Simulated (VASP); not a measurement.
Set up this calculation in VASP 6.6.1, as the native input.

- Task: single point
- Functional: PBEsol
- Potentials or basis: VASP PAW PBE potentials, release 64 (Fe)
- Cutoff: 520 eV
- k mesh: 13 × 13 × 13
- Occupations: fermi-dirac, width 0.05 eV
- Spin: collinear spin, ferromagnetic start
- Starting moments: [3.0] μB
- Dipole correction: no
- Further INCAR settings: ALGO = Normal; EDIFF = 1e-07; NBANDS = 14

The structure of Fe lies in POSCAR:

```
Fe
1.0
    0.0000000000      1.9685770646      1.9688722329
    1.3924364531      0.0000000000      1.9688722329
    1.3924364531      1.9685770646      0.0000000000
Fe
1
Direct
    0.0000000000      0.0000000000      0.0000000000
```

These files were run (other wordings do the same):

INCAR

```
ALGO = Normal ; EDIFF = 1E-7
ENCUT = 520 ; GGA = PS
ISIF = 2 ; ISMEAR = -1
ISPIN = 2 ; LASPH = True
LCHARG = True ; LELF = True
LMAXMIX = 4 ; LORBIT = 11
LREAL = False ; LVHAR = True
LWAVE = False ; MAGMOM = 3
NBANDS = 14 ; NELM = 150
PREC = Accurate ; SIGMA = 0.05
```

KPOINTS

```
k-points
0
Gamma
  13 13 13
```

Potentials or basis: VASP PAW PBE potentials, release 64 (Fe).

The run is started by

```bash
$ cat potpaw_PBE.64/Fe/POTCAR > POTCAR
$ mpirun -np 1 vasp_std > vasp.out
```

Results of the run:

| Quantity | Value |
| --- | --- |
| Pressure | -0.1 GPa |
| Net moment | 2.07 μB per cell |
| Site moments | Fe +2.05 μB |
| Valence electrons inside the program's atomic spheres | Fe 7.38 |

Caveat: the PAW data sets were made with another functional, which shifts forces and pressure a little.

Run time: 62 s on 1 thread of Intel(R) Xeon(R) Platinum 8559C (Emerald Rapids), on a shared host, peak memory 0.19 GiB.
